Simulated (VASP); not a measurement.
# GaP (F-43m) in VASP: further runs

Runs on GaP. Level: PBE. Tasks: single point, relaxation of cell and atoms.

Program: VASP 6.6.1. These are calculated values, not measurements. Logs are shortened: lines on timing, memory, paths and dates and some standing lists are left out, and cuts for length are marked.

**1. The cell of the first run**

It takes space group F-43m (No. 216, cubic). Conventional cell: a = 5.507 Å, b = 5.507 Å, c = 5.507 Å, α = 90.00°, β = 90.00°, γ = 90.00°. Ga (site symmetry -43m) has 4 P at 2.38 Å within 3.1 Å. P (site symmetry -43m) has 4 Ga at 2.38 Å within 3.1 Å.

**2. Single point, PBE**

Input file INCAR:

```
SYSTEM = GaP
  PREC = Accurate
  ENCUT = 500
  EDIFF = 1E-6
  ISMEAR = 0
  SIGMA = 0.02
  LREAL = .False.
  LASPH = .True.
  NELM = 120
  ALGO = Normal
  ISIF = 2
  LWAVE = .False.
  LCHARG = .True.
  GGA = PE
  LELF = .True.
  LVHAR = .True.
  NBANDS = 16
  GGA_COMPAT = .False.
```

Input file KPOINTS:

```
regular mesh
0
Gamma
  8 8 8
  0 0 0
```

Input file POSCAR:

```
GaP
1.0
    0.0000000000      2.7532515429      2.7532515429
    2.7532515429      0.0000000000      2.7532515429
    2.7532515429      2.7532515429      0.0000000000
Ga P
1 1
Direct
    0.0000000000      0.0000000000      0.0000000000
    0.2500000000      0.2500000000      0.2500000000
```

Potentials or basis: VASP PAW PBE potentials, release 64 (Ga_d, P).

Command:

```sh
$ cat potpaw_PBE.64/Ga_d/POTCAR potpaw_PBE.64/P/POTCAR > POTCAR
$ mpirun -np 1 vasp_std > vasp.out
```

OUTCAR:

```text
SYSTEM = GaP
   PREC = Accurate
   ENCUT = 500
   EDIFF = 1E-6
   ISMEAR = 0
   LREAL = .False.
   LASPH = .True.
   NELM = 120
   ISIF = 2
   GGA = PE

 ion  position               nearest neighbor table
   1  0.000  0.000  0.000-   2 2.38   2 2.38   2 2.38   2 2.38
   2  0.250  0.250  0.250-   1 2.38   1 2.38   1 2.38   1 2.38

  LATTYP: Found a face centered cubic cell.
 ALAT       =     5.5065030858

  Lattice vectors:

 A1 = (   0.0000000000,   2.7532515429,   2.7532515429)
 A2 = (   2.7532515429,   0.0000000000,   2.7532515429)
 A3 = (   2.7532515429,   2.7532515429,   0.0000000000)

Analysis of symmetry for initial positions (statically):
=====================================================================
 Subroutine PRICEL returns:
 Original cell was already a primitive cell.

 Routine SETGRP: Setting up the symmetry group for a
 face centered cubic supercell.

 Subroutine GETGRP returns: Found 24 space group operations
 (whereof 24 operations were pure point group operations)
 out of a pool of 48 trial point group operations.

The static configuration has the point symmetry T_d .

Analysis of symmetry for dynamics (positions and initial velocities):
=====================================================================
 Subroutine PRICEL returns:
 Original cell was already a primitive cell.

 Routine SETGRP: Setting up the symmetry group for a
 face centered cubic supercell.

 Subroutine GETGRP returns: Found 24 space group operations
 (whereof 24 operations were pure point group operations)
 out of a pool of 48 trial point group operations.

The dynamic configuration has the point symmetry T_d .

 Subroutine INISYM returns: Found 24 space group operations
 (whereof 24 operations are pure point group operations),
 and found     1 'primitive' translations

----------------------------------------------------------------------------------------

                                     Primitive cell

  volume of cell :      41.7415

  direct lattice vectors                    reciprocal lattice vectors
     0.000000000  2.753251543  2.753251543    -0.181603458  0.181603458  0.181603458
     2.753251543  0.000000000  2.753251543     0.181603458 -0.181603458  0.181603458
     2.753251543  2.753251543  0.000000000     0.181603458  0.181603458 -0.181603458

  length of vectors
     3.893685673  3.893685673  3.893685673     0.314546415  0.314546415  0.314546415

  position of ions in fractional coordinates (direct lattice)
     0.000000000  0.000000000  0.000000000
     0.250000000  0.250000000  0.250000000

  ion indices of the primitive-cell ions
   primitive index   ion index
                 1           1
                 2           2

----------------------------------------------------------------------------------------

 KPOINTS: regular mesh

Automatic generation of k-mesh.
 Grid dimensions read from file:
 generate k-points for:    8    8    8

 Generating k-lattice:

  Cartesian coordinates                     Fractional coordinates (reciprocal lattice)
    -0.022700432  0.022700432  0.022700432     0.125000000  0.000000000  0.000000000
     0.022700432 -0.022700432  0.022700432     0.000000000  0.125000000  0.000000000
     0.022700432  0.022700432 -0.022700432     0.000000000  0.000000000  0.125000000

  Length of vectors
     0.039318302  0.039318302  0.039318302

  Shift w.r.t. Gamma in fractional coordinates (k-lattice)
     0.000000000  0.000000000  0.000000000

 Subroutine IBZKPT returns following result:
 ===========================================

 Found     29 irreducible k-points:

 Following reciprocal coordinates:
            Coordinates               Weight
  0.000000  0.000000  0.000000      1.000000
  0.125000  0.000000  0.000000      8.000000
  0.250000  0.000000  0.000000      8.000000
  0.375000  0.000000  0.000000      8.000000
  0.500000  0.000000  0.000000      4.000000
  0.125000  0.125000  0.000000      6.000000
[... 16 lines left out ...]
  0.500000  0.250000  0.125000     48.000000
 -0.375000  0.250000  0.125000     24.000000
 [... further k-points ...]
   k-points           NKPTS =     29   k-points in BZ     NKDIM =     29   number of bands    NBANDS=     16
   number of dos      NEDOS =    301   number of ions     NIONS =      2
   total plane-waves  NPLWV =  21952
   dimension x,y,z NGX =    28 NGY =   28 NGZ =   28
   dimension x,y,z NGXF=    56 NGYF=   56 NGZF=   56
   ions per type =               1   1
   NGX,Y,Z   is equivalent  to a cutoff of  11.95, 11.95, 11.95 a.u.
   NGXF,Y,Z  is equivalent  to a cutoff of  23.91, 23.91, 23.91 a.u.
 SYSTEM =  GaP
   PREC   = accura    normal or accurate (medium, high low for compatibility)
   ISTART =      0    job   : 0-new  1-cont  2-samecut
   ICHARG =      2    charge: 1-file 2-atom 10-const
   ISPIN  =      1    spin polarized calculation?
   LNONCOLLINEAR =      F non collinear calculations
   LSORBIT =      F    spin-orbit coupling
   LASPH  =      T    aspherical Exc in radial PAW
   ENCUT  =  500.0 eV  36.75 Ry    6.06 a.u.   7.10  7.10  7.10*2*pi/ulx,y,z
   NELM   =    120;   NELMIN=  2; NELMDL= -5     # of ELM steps
   EDIFF  = 0.1E-05   stopping-criterion for ELM
   LREAL  =      F    real-space projection
   EDIFFG = 0.1E-04   stopping-criterion for IOM
   NSW    =      0    number of steps for IOM
   IBRION =     -1    ionic relax: 0-MD 1-quasi-New 2-CG
   NFREE  =      0    steps in history (QN), initial steepest desc. (CG)
   ISIF   =      2    stress and relaxation
   ISYM   =      2    0-nonsym 1-usesym 2-fastsym
   POTIM  = 0.5000    time-step for ionic-motion
   TEBEG  =    0.0;   TEEND  =   0.0 temperature during run
   PSTRESS=    0.0 pullay stress
   NELECT =      18.0000    total number of electrons
   NUPDOWN=      -1.0000    fix difference up-down
   EMIN   =  10.00;   EMAX   =-10.00  energy-range for DOS
   EFERMI =   0.00;   METHOD = LEGACY
   ISMEAR =     0;   SIGMA  =   0.02  broadening in eV -4-tet -1-fermi 0-gaus
   EFERMI_NEDOS =   21; number of points for ismear=-14 and -15
   IALGO  =     38    algorithm
   IMIX   =      4    mixing-type and parameters
     AMIX     =   0.40;   BMIX     =  1.00
     AMIX_MAG =   1.60;   BMIX_MAG =  1.00
  volume/ion in A,a.u.               =      20.87       140.84
  Fermi-wavevector in a.u.,A,eV,Ry     =   1.236829  2.337269 20.813469  1.529747
  Thomas-Fermi vector in A             =   2.371422
   LORBIT       =      0    0 simple, 1 ext, 2 COOP (PROOUT), +10 PAW based schemes
   GGA     = PE    functional components
   LHFCALC =     F    Hartree Fock is set to
   AEXX    =    0.0000 exact exchange contribution
   IVDW    =     0    specifies the selected vdW correction
   LEPSILON=     F    determine dielectric tensor
   LRPA    =     F    only Hartree local field effects (RPA)
 non-spin polarized calculation
 Gauss-broadening in eV      SIGMA  =   0.02
  energy-cutoff  :      500.00
  volume of cell :       41.74
 maximum number of plane-waves:      1068
   NGX = 15   NGY = 15   NGZ = 15

 number of electron      18.0000009 magnetization

 Free energy of the ion-electron system (eV)
  ---------------------------------------------------
  ext. energy  EPLUGINS =         0.00000000
  ---------------------------------------------------
  free energy    TOTEN  =        -9.12545723 eV

  energy without entropy =       -9.12545723  energy(sigma->0) =       -9.12545723

 E-fermi :   4.5035     XC(G=0):  -9.6940

 val. band max:        4.3443246587   @ k =   0.0000   0.0000   0.0000
 cond. band min:       5.9179686922   @ k =   0.0000   0.0000   0.0000
 fundamental gap:      1.5736440334
 Fermi energy:         4.5035335835

 k-point     1 :       0.0000    0.0000    0.0000
  band No.  band energies     occupation
      1     -10.1583      2.00000
      2     -10.1583      2.00000
      3     -10.1583      2.00000
      4     -10.0676      2.00000
      5     -10.0676      2.00000
      6      -7.9210      2.00000
[... 8 lines left out ...]
     15      14.0889      0.00000
     16      14.0889      0.00000

 k-point     2 :       0.1250    0.0000    0.0000
  band No.  band energies     occupation
      1     -10.1700      2.00000
      2     -10.1540      2.00000
      3     -10.1540      2.00000
      4     -10.0676      2.00000
      5     -10.0676      2.00000
      6      -7.7268      2.00000
[... 8 lines left out ...]
     15      13.4834      0.00000
     16      13.9010      0.00000

 k-point     3 :       0.2500    0.0000    0.0000
  band No.  band energies     occupation
      1     -10.1964      2.00000
      2     -10.1450      2.00000
      3     -10.1450      2.00000
      4     -10.0665      2.00000
      5     -10.0665      2.00000
      6      -7.1767      2.00000
[... 8 lines left out ...]
     15      13.2993      0.00000
     16      14.1888      0.00000

 k-point     4 :       0.3750    0.0000    0.0000
  band No.  band energies     occupation
      1     -10.2205      2.00000
      2     -10.1380      2.00000
      3     -10.1380      2.00000
      4     -10.0631      2.00000
      5     -10.0631      2.00000
      6      -6.4143      2.00000
[... 8 lines left out ...]
     15      14.4542      0.00000
     16      14.4542      0.00000
[... 324 lines left out ...]
 k-point    22 :       0.3750    0.2500    0.1250
  band No.  band energies     occupation
      1     -10.2176      2.00000
      2     -10.1342      2.00000
      3     -10.1306      2.00000
      4     -10.0770      2.00000
      5     -10.0594      2.00000
      6      -6.7083      2.00000
[... 8 lines left out ...]
     15      15.3448      0.00000
     16      16.5703      0.00000

 k-point    23 :       0.5000    0.2500    0.1250
  band No.  band energies     occupation
      1     -10.2315      2.00000
      2     -10.1308      2.00000
      3     -10.1224      2.00000
      4     -10.0752      2.00000
      5     -10.0595      2.00000
      6      -5.9915      2.00000
[... 8 lines left out ...]
     15      15.7216      0.00000
     16      17.0396      0.00000

 k-point    24 :      -0.3750    0.2500    0.1250
  band No.  band energies     occupation
      1     -10.2366      2.00000
      2     -10.1303      2.00000
      3     -10.1194      2.00000
      4     -10.0720      2.00000
      5     -10.0610      2.00000
      6      -5.5657      2.00000
[... 8 lines left out ...]
     15      16.2364      0.00000
     16      16.6769      0.00000

 [... further k-points ...]

------------------------ aborting loop because EDIFF is reached ----------------------------------------

  FORCE on cell =-STRESS in cart. coord.  units (eV):
  Direction    XX          YY          ZZ          XY          YZ          ZX
  --------------------------------------------------------------------------------------
  -------------------------------------------------------------------------------------
  Total       -0.0248761     -0.0248761     -0.0248761      0.0000000      0.0000000      0.0000000
  in kB       -0.9548293     -0.9548293     -0.9548293      0.0000000      0.0000000      0.0000000
  external PRESSURE =      -0.9548293 kB  Pullay stress =       0.0000000 kB

 VOLUME and BASIS-vectors are now :
 -----------------------------------------------------------------------------
  energy-cutoff  :      500.00
  volume of cell :       41.74
      direct lattice vectors                 reciprocal lattice vectors
     0.000000000  2.753251543  2.753251543    -0.181603458  0.181603458  0.181603458
     2.753251543  0.000000000  2.753251543     0.181603458 -0.181603458  0.181603458
     2.753251543  2.753251543  0.000000000     0.181603458  0.181603458 -0.181603458

 POSITION                                       TOTAL-FORCE (eV/Angst)
 -----------------------------------------------------------------------------------
      0.00000      0.00000      0.00000        -0.000000     -0.000000     -0.000000
      1.37663      1.37663      1.37663         0.000000      0.000000      0.000000
 -----------------------------------------------------------------------------------
    total drift:                                0.000001      0.000001      0.000001

  FREE ENERGIE OF THE ION-ELECTRON SYSTEM (eV)
  ---------------------------------------------------
  free  energy   TOTEN  =        -9.1254572255 eV

  energy  without entropy=       -9.1254572255  energy(sigma->0) =       -9.12545723
```

It took 16 s on 1 thread of Intel Xeon 8481C, shared host; peak memory 0.16 GiB.

What came out:

```
Free energy            : -9.1255 eV
Pressure               : -0.1 GPa
Band gap on the k mesh : 1.57 eV
```

A k mesh can miss the band edges.

**3. Relaxation of cell and atoms, PBE**

This run uses another cell than the first one, of 20.25 Å³/atom.

Input file INCAR:

```
SYSTEM = GaP
  PREC = Accurate
  ENCUT = 500
  EDIFF = 1E-7
  ISMEAR = 0
  SIGMA = 0.02
  LREAL = .False.
  LASPH = .True.
  NELM = 120
  ALGO = Normal
  ISIF = 3
  LWAVE = .False.
  LCHARG = .False.
  GGA = PE
  IBRION = 2
  NSW = 100
  EDIFFG = -0.002
  GGA_COMPAT = .False.
  NELMIN = 4
```

Input file KPOINTS:

```
Automatic mesh
0
Gamma
  8 8 8
  0 0 0
```

Input file POSCAR:

```
GaP
1.0
    0.0000000000      2.7255000000      2.7255000000
    2.7255000000      0.0000000000      2.7255000000
    2.7255000000      2.7255000000      0.0000000000
Ga P
1 1
Direct
    0.0000000000      0.0000000000      0.0000000000
    0.2500000000      0.2500000000      0.2500000000
```

Potentials or basis: VASP PAW PBE potentials, release 64 (Ga_d, P).

Command:

```sh
$ cat potpaw_PBE.64/Ga_d/POTCAR potpaw_PBE.64/P/POTCAR > POTCAR
$ mpirun -np 1 vasp_std > vasp.out
```

Run time: 39 s. Hardware: 1 thread of Intel Xeon 8481C, shared host; peak memory 0.16 GiB.

Results (log left out):

```
Free energy                           : -9.1252 eV
Relaxed volume                        : 20.86 Å³/atom
Relaxed cell                          : a = 3.893 Å, b = 3.893 Å, c = 3.893 Å, α = 60.00°, β = 60.00°, γ = 60.00°
Space group after relaxing (to 0.1 Å) : F-43m (No. 216)
Energy gained by relaxing             : 4.5 meV/atom
Ionic steps                           : 3
Pressure after relaxing               : 0.0 GPa
Band gap on the k mesh                : 1.58 eV
```

The path:
```
step  energy change (eV)  largest force (eV/Å)  pressure (GPa)  volume (Å³)
   1              0.0000                0.0000            2.45        40.49
   2             -0.0069                0.0000           -1.08        42.33
   3             -0.0090                0.0000            0.00        41.71
```

Final structure:
```yaml
crystal:
  lattice:
    - [0.00000, 2.75259, 2.75259]
    - [2.75259, 0.00000, 2.75259]
    - [2.75259, 2.75259, 0.00000]
  atoms:
    - { symbol: Ga, position: [0.00000, 0.00000, 0.00000] }
    - { symbol: P, position: [0.25000, 0.25000, 0.25000] }
```

Levels at points of the mesh, in eV from the valence-band top:
```
           k point  band 7  band 8  band 9  band 10  band 11  band 12
(0.00, 0.00, 0.00)    0.00    0.00    0.00     1.58     3.90     3.90
(0.50, 0.00, 0.00)   -6.46   -1.07   -1.07     1.58     4.73     4.73
(0.50, 0.50, 0.00)   -6.61   -2.58   -2.58     1.72     1.85    10.37
```

A k mesh can miss the band edges.
